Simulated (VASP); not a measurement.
**Ti2TeS: single point with PBE**

Crystal: Ti2TeS.

```
CELL_PARAMETERS angstrom
3.46037 0.00000 0.00000
-1.73018 2.99677 0.00000
0.00000 0.00000 6.93011
ATOMIC_POSITIONS crystal
Ti 0.33333 0.66667 0.72047
Ti 0.33333 0.66667 0.27953
Te 0.00000 0.00000 0.00000
S 0.00000 0.00000 0.50000
```

```json
{
  "Program": "VASP 6.6.1",
  "Task": "single point",
  "Functional": "PBE",
  "Potentials or basis": "VASP PAW PBE potentials, release 64 (Ti_sv, Te, S)",
  "Cutoff": "500 eV",
  "k mesh": "12 × 12 × 6",
  "Occupations": "gaussian, width 0.1 eV",
  "Spin": "no spin polarisation",
  "Dipole correction": "no",
  "Further INCAR settings": "ALGO = Normal; EDIFF = 1e-06; NBANDS = 26"
}
```

```yaml
Pressure: 0.0 GPa
Largest_force: 0.005 eV/Å
Band_gap_on_the_k_mesh: zero (bands 18 and 19 overlap by 0.33 eV)
```

Forces on the atoms (eV/Å):
```
Ti   0.000  0.000  0.005
Ti   0.000  0.000 -0.005
Te   0.000  0.000  0.000
S    0.000  0.000  0.000
```

Levels at points of the mesh, in eV from the Fermi level:
| k point | band 16 | band 17 | band 18 | band 19 | band 20 | band 21 |
| --- | --- | --- | --- | --- | --- | --- |
| (0.00, 0.00, 0.00) | -1.17 | -1.17 | -0.07 | -0.07 | 0.99 | 0.99 |
| (0.50, 0.00, 0.00) | -1.97 | -1.61 | -0.77 | 0.67 | 1.48 | 1.59 |
| (0.00, 0.00, 0.50) | -1.09 | -0.75 | -0.01 | -0.01 | 0.30 | 0.30 |
| (0.50, 0.00, 0.50) | -2.21 | -1.13 | -0.65 | 0.63 | 1.28 | 1.46 |

It took 110 s on 1 thread of Intel Xeon 8481C (shared host), peak memory 0.28 GiB.

Caveat: spin-orbit coupling is left out, which moves the levels of the heavy elements.
